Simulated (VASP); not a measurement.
# CsH (I4/mmm) in VASP: notebook

CsH is run at these levels: r2SCAN; tasks: single point.

Everything below comes from runs of VASP 6.6.1. Logs are shortened: lines on timing, memory, paths and dates and some standing lists are left out, and cuts for length are marked.

### 1 The cell of the first run

Symmetry: I4/mmm, No. 139, tetragonal system. The conventional cell has a = 4.328 Å, b = 4.328 Å, c = 6.631 Å, α = 90.00°, β = 90.00°, γ = 90.00°. Within 4.0 Å of Cs (site symmetry 4/mmm) lie 6 H at 3.06 to 3.32 Å. H (site symmetry 4/mmm) has 6 Cs at 3.06 to 3.32 Å within 4.0 Å.

### 2 Single point, r2SCAN (strain -0.040 along x and y, +0.040 along z)

POSCAR

```
CsH
1.0
    0.0000000000      3.0604800000      3.3155200000
    3.0604800000      0.0000000000      3.3155200000
    3.0604800000      3.0604800000      0.0000000000
Cs H
1 1
Direct
    0.0000000000      0.0000000000      0.0000000000
    0.5000000000      0.5000000000      0.5000000000
```

INCAR.step1

```
SYSTEM = CsH
PREC = Accurate
ENCUT = 520
ISMEAR = 0
SIGMA = 0.05
LREAL = .FALSE.
LASPH = .TRUE.
NELM = 80
NBANDS = 12
GGA = PE
ALGO = Normal
EDIFF = 1E-4
LWAVE = .TRUE.
LCHARG = .FALSE.
```

INCAR.step2

```
SYSTEM = CsH
PREC = Accurate
ENCUT = 520
EDIFF = 1E-7
ISMEAR = 0
SIGMA = 0.05
LREAL = .FALSE.
LASPH = .TRUE.
NELM = 80
ALGO = Normal
ISIF = 2
LWAVE = .FALSE.
LCHARG = .FALSE.
METAGGA = R2SCAN
LMIXTAU = .TRUE.
NBANDS = 12
ISTART = 1
```

KPOINTS

```
Automatic mesh
0
G
  6 6 6
  0 0 0
```

Potentials or basis: VASP PAW PBE potentials, release 64 (Cs_sv, H).

Command:

```
cat potpaw_PBE.64/Cs_sv/POTCAR potpaw_PBE.64/H/POTCAR > POTCAR
cp INCAR.step1 INCAR
mpirun -np 1 vasp_std > vasp.out
cp INCAR.step2 INCAR
mpirun -np 1 vasp_std > vasp.out
```

OUTCAR:

```text
SYSTEM = CsH
   PREC = Accurate
   ENCUT = 520
   EDIFF = 1E-7
   ISMEAR = 0
   LREAL = .FALSE.
   LASPH = .TRUE.
   NELM = 80
   ISIF = 2
   METAGGA = R2SCAN
   ISTART = 1

 ion  position               nearest neighbor table
   1  0.000  0.000  0.000-
   2  0.500  0.500  0.500-

  LATTYP: Found a body centered tetragonal cell.
 ALAT       =     4.3281723234
 C/A-ratio  =     1.5320646926

  Lattice vectors:

 A1 = (  -3.0604800000,   0.0000000000,   3.3155200000)
 A2 = (   3.0604800000,   0.0000000000,   3.3155200000)
 A3 = (   0.0000000000,   3.0604800000,  -3.3155200000)

Analysis of symmetry for initial positions (statically):
=====================================================================
 Subroutine PRICEL returns:
 Original cell was already a primitive cell.

 Routine SETGRP: Setting up the symmetry group for a
 body centered tetragonal supercell.

 Subroutine GETGRP returns: Found 16 space group operations
 (whereof 16 operations were pure point group operations)
 out of a pool of 16 trial point group operations.

The static configuration has the point symmetry D_4h.

Analysis of symmetry for dynamics (positions and initial velocities):
=====================================================================
 Subroutine PRICEL returns:
 Original cell was already a primitive cell.

 Routine SETGRP: Setting up the symmetry group for a
 body centered tetragonal supercell.

 Subroutine GETGRP returns: Found 16 space group operations
 (whereof 16 operations were pure point group operations)
 out of a pool of 16 trial point group operations.

The dynamic configuration has the point symmetry D_4h.

 Subroutine INISYM returns: Found 16 space group operations
 (whereof 16 operations are pure point group operations),
 and found     1 'primitive' translations

----------------------------------------------------------------------------------------

                                     Primitive cell

  volume of cell :      62.1099

  direct lattice vectors                    reciprocal lattice vectors
     0.000000000  3.060480000  3.315520000    -0.163373066  0.163373066  0.150805907
     3.060480000  0.000000000  3.315520000     0.163373066 -0.163373066  0.150805907
     3.060480000  3.060480000  0.000000000     0.163373066  0.163373066 -0.150805907

  length of vectors
     4.512118206  4.512118206  4.328172323     0.275905670  0.275905670  0.275905670

  position of ions in fractional coordinates (direct lattice)
     0.000000000  0.000000000  0.000000000
     0.500000000  0.500000000  0.500000000

  ion indices of the primitive-cell ions
   primitive index   ion index
                 1           1
                 2           2

----------------------------------------------------------------------------------------

 KPOINTS: Automatic mesh

Automatic generation of k-mesh.
 Grid dimensions read from file:
 generate k-points for:    6    6    6

 Generating k-lattice:

  Cartesian coordinates                     Fractional coordinates (reciprocal lattice)
    -0.027228844  0.027228844  0.025134318     0.166666667 -0.000000000  0.000000000
     0.027228844 -0.027228844  0.025134318    -0.000000000  0.166666667  0.000000000
     0.027228844  0.027228844 -0.025134318     0.000000000  0.000000000  0.166666667

  Length of vectors
     0.045984278  0.045984278  0.045984278

  Shift w.r.t. Gamma in fractional coordinates (k-lattice)
     0.000000000  0.000000000  0.000000000

 Subroutine IBZKPT returns following result:
 ===========================================

 Found     30 irreducible k-points:

 Following reciprocal coordinates:
            Coordinates               Weight
  0.000000  0.000000  0.000000      1.000000
  0.166667  0.000000  0.000000      8.000000
  0.333333 -0.000000  0.000000      8.000000
  0.500000 -0.000000  0.000000      4.000000
  0.166667  0.166667  0.000000      2.000000
  0.333333  0.166667  0.000000      8.000000
[... 16 lines left out ...]
  0.333333  0.000000  0.333333      4.000000
  0.500000  0.000000  0.333333     16.000000
 [... further k-points ...]
   k-points           NKPTS =     30   k-points in BZ     NKDIM =     30   number of bands    NBANDS=     12
   number of dos      NEDOS =    301   number of ions     NIONS =      2
   total plane-waves  NPLWV =  41472
   dimension x,y,z NGX =    36 NGY =   36 NGZ =   32
   dimension x,y,z NGXF=    72 NGYF=   72 NGZF=   64
   ions per type =               1   1
   NGX,Y,Z   is equivalent  to a cutoff of  13.26, 13.26, 12.29 a.u.
   NGXF,Y,Z  is equivalent  to a cutoff of  26.53, 26.53, 24.58 a.u.
 SYSTEM =  CsH
   PREC   = accura    normal or accurate (medium, high low for compatibility)
   ISTART =      1    job   : 0-new  1-cont  2-samecut
   ICHARG =      0    charge: 1-file 2-atom 10-const
   ISPIN  =      1    spin polarized calculation?
   LNONCOLLINEAR =      F non collinear calculations
   LSORBIT =      F    spin-orbit coupling
   LASPH  =      T    aspherical Exc in radial PAW
   ENCUT  =  520.0 eV  38.22 Ry    6.18 a.u.   8.39  8.39  8.05*2*pi/ulx,y,z
   NELM   =     80;   NELMIN=  2; NELMDL=  0     # of ELM steps
   EDIFF  = 0.1E-06   stopping-criterion for ELM
   LREAL  =      F    real-space projection
   EDIFFG = 0.1E-05   stopping-criterion for IOM
   NSW    =      0    number of steps for IOM
   IBRION =     -1    ionic relax: 0-MD 1-quasi-New 2-CG
   NFREE  =      0    steps in history (QN), initial steepest desc. (CG)
   ISIF   =      2    stress and relaxation
   ISYM   =      2    0-nonsym 1-usesym 2-fastsym
   POTIM  = 0.5000    time-step for ionic-motion
   TEBEG  =    0.0;   TEEND  =   0.0 temperature during run
   PSTRESS=    0.0 pullay stress
   NELECT =      10.0000    total number of electrons
   NUPDOWN=      -1.0000    fix difference up-down
   EMIN   =  10.00;   EMAX   =-10.00  energy-range for DOS
   EFERMI =   0.00;   METHOD = LEGACY
   ISMEAR =     0;   SIGMA  =   0.05  broadening in eV -4-tet -1-fermi 0-gaus
   EFERMI_NEDOS =   21; number of points for ismear=-14 and -15
   IALGO  =     38    algorithm
   IMIX   =      4    mixing-type and parameters
     AMIX     =   0.40;   BMIX     =  1.00
     AMIX_MAG =   1.60;   BMIX_MAG =  1.00
  volume/ion in A,a.u.               =      31.05       209.57
  Fermi-wavevector in a.u.,A,eV,Ry     =   0.890611  1.683010 10.791970  0.793187
  Thomas-Fermi vector in A             =   2.012324
   LORBIT       =      0    0 simple, 1 ext, 2 COOP (PROOUT), +10 PAW based schemes
   METAGGA = R2SCAN    functional components
   LHFCALC =     F    Hartree Fock is set to
   AEXX    =    0.0000 exact exchange contribution
   IVDW    =     0    specifies the selected vdW correction
   LEPSILON=     F    determine dielectric tensor
   LRPA    =     F    only Hartree local field effects (RPA)
 non-spin polarized calculation
 Gauss-broadening in eV      SIGMA  =   0.05
  energy-cutoff  :      520.00
  volume of cell :       62.11
 maximum number of plane-waves:      1686
 NGX is ok and might be reduce to    36

 number of electron      10.0000000 magnetization

 Free energy of the ion-electron system (eV)
  ---------------------------------------------------
  ext. energy  EPLUGINS =         0.00000000
  ---------------------------------------------------
  free energy    TOTEN  =       -28.96264120 eV

  energy without entropy =      -28.96264120  energy(sigma->0) =      -28.96264120

 E-fermi :   0.4255     XC(G=0):  -7.7212

 val. band max:        0.1274894568   @ k =   0.5000  -0.0000   0.0000
 cond. band min:       2.7026921676   @ k =   0.5000  -0.0000   0.0000
 fundamental gap:      2.5752027108
 Fermi energy:         0.4255152439

 k-point     1 :       0.0000    0.0000    0.0000
  band No.  band energies     occupation
      1     -21.9891      2.00000
      2      -8.0989      2.00000
      3      -7.9917      2.00000
      4      -7.9917      2.00000
      5      -1.6378      2.00000
      6       5.5397      0.00000
      7       5.9456      0.00000
      8       5.9456      0.00000
      9       6.0697      0.00000
     10       7.8803      0.00000
     11       8.2551      0.00000
     12       9.4262      0.00000

 k-point     2 :       0.1667    0.0000    0.0000
  band No.  band energies     occupation
      1     -21.9650      2.00000
      2      -8.2994      2.00000
      3      -8.0996      2.00000
      4      -8.0064      2.00000
      5      -1.2107      2.00000
      6       4.8316      0.00000
      7       5.6988      0.00000
      8       6.1597      0.00000
      9       6.2160      0.00000
     10       7.3637      0.00000
     11       7.5910      0.00000
     12      10.5427      0.00000

 k-point     3 :       0.3333   -0.0000    0.0000
  band No.  band energies     occupation
      1     -21.9160      2.00000
      2      -8.7675      2.00000
      3      -8.1797      2.00000
      4      -8.0354      2.00000
      5      -0.3582      2.00000
      6       3.3821      0.00000
      7       5.3375      0.00000
      8       5.9155      0.00000
      9       6.9613      0.00000
     10       8.0039      0.00000
     11       8.1625      0.00000
     12      12.4651      0.00000

 k-point     4 :       0.5000   -0.0000    0.0000
  band No.  band energies     occupation
      1     -21.8911      2.00000
      2      -8.9801      2.00000
      3      -8.2160      2.00000
      4      -8.0495      2.00000
      5       0.1275      2.00000
      6       2.7027      0.00000
      7       5.0716      0.00000
      8       5.6407      0.00000
      9       7.9936      0.00000
     10       8.9019      0.00000
     11       9.2802      0.00000
     12      10.8604      0.00000

 k-point     5 :       0.1667    0.1667    0.0000
  band No.  band energies     occupation
      1     -21.9626      2.00000
      2      -8.3324      2.00000
      3      -8.0532      2.00000
      4      -8.0532      2.00000
      5      -1.2661      2.00000
      6       4.8574      0.00000
      7       4.9326      0.00000
      8       6.3895      0.00000
      9       6.3895      0.00000
     10       8.0140      0.00000
     11       8.4922      0.00000
     12      10.8293      0.00000
[... 228 lines left out ...]
      1     -21.8811      2.00000
      2      -8.7546      2.00000
      3      -8.4178      2.00000
      4      -8.1781      2.00000
      5      -0.4620      2.00000
      6       4.1146      0.00000
      7       4.4754      0.00000
      8       6.6382      0.00000
      9       7.5464      0.00000
     10       7.9339      0.00000
     11      10.1886      0.00000
     12      11.3208      0.00000

 k-point    22 :      -0.3333    0.5000    0.1667
  band No.  band energies     occupation
      1     -21.8735      2.00000
      2      -8.7562      2.00000
      3      -8.3839      2.00000
      4      -8.3291      2.00000
      5      -0.7632      2.00000
      6       4.2743      0.00000
      7       5.0534      0.00000
      8       6.5244      0.00000
      9       9.0756      0.00000
     10       9.4936      0.00000
     11       9.9461      0.00000
     12       9.9785      0.00000

 k-point    23 :       0.3333    0.0000    0.3333
  band No.  band energies     occupation
      1     -21.8846      2.00000
      2      -8.6611      2.00000
      3      -8.3035      2.00000
      4      -8.2966      2.00000
      5      -0.8818      2.00000
      6       3.8522      0.00000
      7       5.4109      0.00000
      8       7.0686      0.00000
      9       7.5439      0.00000
     10       7.7400      0.00000
     11       9.2021      0.00000
     12      11.3540      0.00000

 k-point    24 :       0.5000    0.0000    0.3333
  band No.  band energies     occupation
      1     -21.8602      2.00000
      2      -8.7513      2.00000
      3      -8.4250      2.00000
      4      -8.3302      2.00000
      5      -0.8929      2.00000
      6       3.7370      0.00000
      7       5.6214      0.00000
      8       7.0573      0.00000
      9       7.8801      0.00000
     10       9.1332      0.00000
     11       9.7620      0.00000
     12      10.5185      0.00000

 [... further k-points ...]

------------------------ aborting loop because EDIFF is reached ----------------------------------------

  FORCE on cell =-STRESS in cart. coord.  units (eV):
  Direction    XX          YY          ZZ          XY          YZ          ZX
  --------------------------------------------------------------------------------------
  -------------------------------------------------------------------------------------
  Total        0.5137560      0.5137560     -0.2505618      0.0000000      0.0000000     -0.0000000
  in kB       13.2527729     13.2527729     -6.4634540      0.0000000      0.0000000     -0.0000000
  external PRESSURE =       6.6806973 kB  Pullay stress =       0.0000000 kB

 VOLUME and BASIS-vectors are now :
 -----------------------------------------------------------------------------
  energy-cutoff  :      520.00
  volume of cell :       62.11
      direct lattice vectors                 reciprocal lattice vectors
     0.000000000  3.060480000  3.315520000    -0.163373066  0.163373066  0.150805907
     3.060480000  0.000000000  3.315520000     0.163373066 -0.163373066  0.150805907
     3.060480000  3.060480000  0.000000000     0.163373066  0.163373066 -0.150805907

 POSITION                                       TOTAL-FORCE (eV/Angst)
 -----------------------------------------------------------------------------------
      0.00000      0.00000      0.00000        -0.000000     -0.000000      0.000000
      3.06048      3.06048      3.31552         0.000000      0.000000     -0.000000
 -----------------------------------------------------------------------------------
    total drift:                               -0.000000      0.000000      0.000000

  FREE ENERGIE OF THE ION-ELECTRON SYSTEM (eV)
  ---------------------------------------------------
  free  energy   TOTEN  =       -28.9626411981 eV

  energy  without entropy=      -28.9626411981  energy(sigma->0) =      -28.96264120
```

It took 87 s on 1 thread of Intel Xeon 8481C, shared host; peak memory 0.21 GiB.

Results:

| Item | Value |
| --- | --- |
| Free energy | -28.9626 eV |
| Pressure | 0.7 GPa |
| Band gap on the k mesh | 2.58 eV |

Caveat: the cell differs from its parent crystal (strain -0.040 along x and y, +0.040 along z); the PAW data sets were made with another functional, which shifts forces and pressure a little; spin-orbit coupling is left out, which moves the levels of the heavy elements. A k mesh can miss the band edges.

### 3 Single point, r2SCAN (strain -0.040 along x and y, +0.080 along z)

POSCAR

```
CsH
1.0
    0.0000000000      3.0604800000      3.4430400000
    3.0604800000      0.0000000000      3.4430400000
    3.0604800000      3.0604800000      0.0000000000
Cs H
1 1
Direct
    0.0000000000      0.0000000000      0.0000000000
    0.5000000000      0.5000000000      0.5000000000
```

INCAR.step1: that of step 2 with these lines changed.

```diff
@@ -7,3 +7,3 @@
 LASPH = .TRUE.
-NELM = 80
+NELM = 60
 NBANDS = 12
```

INCAR.step2: that of step 2 with these lines changed.

```diff
@@ -8,3 +8,3 @@
 LASPH = .TRUE.
-NELM = 80
+NELM = 60
 ALGO = Normal
```

KPOINTS

```
regular mesh
0
G
  6 6 6
  0 0 0
```

Potentials or basis: VASP PAW PBE potentials, release 64 (Cs_sv, H).

Command:

```
cat potpaw_PBE.64/Cs_sv/POTCAR potpaw_PBE.64/H/POTCAR > POTCAR
cp INCAR.step1 INCAR
mpirun -np 1 vasp_std > vasp.out
cp INCAR.step2 INCAR
mpirun -np 1 vasp_std > vasp.out
```

It took 86 s on 1 thread of Intel Xeon 8481C, shared host; peak memory 0.21 GiB.

Results (log left out):

```
Free energy            : -28.9494 eV
Pressure               : 0.4 GPa
Band gap on the k mesh : 2.59 eV
```

Stress tensor (GPa, compression positive):
```
 1.20  0.00  0.00
 0.00  1.20  0.00
 0.00  0.00 -1.16
```

Levels at points of the mesh, in eV from the valence-band top:
| k point | band 1 | band 2 | band 3 | band 4 | band 5 | band 6 | band 7 | band 8 | band 9 | band 10 |
| --- | --- | --- | --- | --- | --- | --- | --- | --- | --- | --- |
| (0.00, 0.00, 0.00) | -22.12 | -8.30 | -8.14 | -8.14 | -1.71 | 5.30 | 5.46 | 5.89 | 5.89 | 7.85 |
| (0.50, 0.00, 0.00) | -22.03 | -9.06 | -8.41 | -8.17 | 0.00 | 2.59 | 4.85 | 5.64 | 7.65 | 8.57 |
| (0.50, 0.50, 0.00) | -22.03 | -8.98 | -8.33 | -8.33 | -1.23 | 3.68 | 5.35 | 8.70 | 9.22 | 9.27 |
| (0.50, 0.00, 0.50) | -21.99 | -8.88 | -8.56 | -8.51 | -1.25 | 3.37 | 6.40 | 7.86 | 8.18 | 8.65 |

Caveat: the cell differs from its parent crystal (strain -0.040 along x and y, +0.080 along z); the PAW data sets were made with another functional, which shifts forces and pressure a little; spin-orbit coupling is left out, which moves the levels of the heavy elements.

### 4 Single point, r2SCAN (strain +0.040 along x and y, -0.080 along z)

POSCAR

```
CsH
1.0
    0.0000000000      3.3155200000      2.9329600000
    3.3155200000      0.0000000000      2.9329600000
    3.3155200000      3.3155200000      0.0000000000
Cs H
1 1
Direct
    0.0000000000      0.0000000000      0.0000000000
    0.5000000000      0.5000000000      0.5000000000
```

INCAR.step1

```
SYSTEM = CsH
PREC = Accurate
ENCUT = 520
ISMEAR = 0
SIGMA = 0.05
LREAL = .False.
LASPH = .True.
NELM = 60
NBANDS = 12
GGA = PE
ALGO = Normal
EDIFF = 1E-4
LWAVE = .True.
LCHARG = .False.
```

INCAR.step2

```
SYSTEM = CsH
PREC = Accurate
ENCUT = 520
EDIFF = 1E-6
ISMEAR = 0
SIGMA = 0.05
LREAL = .False.
LASPH = .True.
NELM = 60
ALGO = Normal
ISIF = 2
LWAVE = .False.
LCHARG = .True.
METAGGA = R2SCAN
LMIXTAU = .True.
LELF = .True.
LVHAR = .True.
NBANDS = 12
ISTART = 1
```

KPOINTS

```
regular mesh
0
Gamma
  6 6 6
  0 0 0
```

Command:

```
cat potpaw_PBE.64/Cs_sv/POTCAR potpaw_PBE.64/H/POTCAR > POTCAR
cp INCAR.step1 INCAR
mpirun -np 1 vasp_std > vasp.out
cp INCAR.step2 INCAR
mpirun -np 1 vasp_std > vasp.out
```

Wall time 83 s (1 thread of Intel Xeon 8481C, shared host); peak memory 0.22 GiB.

Results (log left out):

```
Free energy            : -28.9342 eV
Pressure               : 0.5 GPa
Band gap on the k mesh : 2.57 eV
```

Stress tensor (GPa, compression positive):
```
-0.67  0.00  0.00
 0.00 -0.67  0.00
 0.00  0.00  2.87
```

Levels at points of the mesh, in eV from the valence-band top:
| k point | band 2 | band 3 | band 4 | band 5 | band 6 | band 7 | band 8 | band 9 |
| --- | --- | --- | --- | --- | --- | --- | --- | --- |
| (0.00, 0.00, 0.00) | -8.25 | -8.25 | -8.13 | -1.73 | 5.50 | 5.50 | 5.66 | 6.04 |
| (0.50, 0.00, 0.00) | -9.07 | -8.41 | -8.22 | 0.00 | 2.57 | 4.75 | 5.73 | 7.64 |
| (0.50, 0.50, 0.00) | -8.83 | -8.62 | -8.62 | -1.27 | 3.16 | 6.82 | 8.48 | 8.48 |
| (0.50, 0.00, 0.50) | -8.98 | -8.43 | -8.41 | -1.26 | 3.62 | 5.65 | 7.82 | 8.56 |

Caveat: the cell differs from its parent crystal (strain +0.040 along x and y, -0.080 along z); the PAW data sets were made with another functional, which shifts forces and pressure a little; spin-orbit coupling is left out, which moves the levels of the heavy elements. A k mesh can miss the band edges.

### 5 The runs side by side

| cell | gap on the mesh (eV) | pressure (GPa) |
| --- | --- | --- |
| a = 4.512, b = 4.512, c = 4.328 Å, angles 61.3, 61.3, 57.3°, 2 atoms | 2.58 | 0.7 |
| a = 4.607, b = 4.607, c = 4.328 Å, angles 62.0, 62.0, 56.0°, 2 atoms | 2.59 | 0.4 |
| a = 4.427, b = 4.427, c = 4.689 Å, angles 58.0, 58.0, 64.0°, 2 atoms | 2.57 | 0.5 |

Alike in all rows: task single point; level r2SCAN; potentials or basis VASP PAW PBE potentials, release 64 (Cs_sv, H); no spin polarisation; k mesh 6 × 6 × 6; cutoff (eV) 520; smearing gaussian 0.05 eV.

Caveats: the PAW data sets were made with another functional, which shifts forces and pressure a little; spin-orbit coupling is left out, which moves the levels of the heavy elements.

Absolute energies hang on the potentials; compare differences alone.
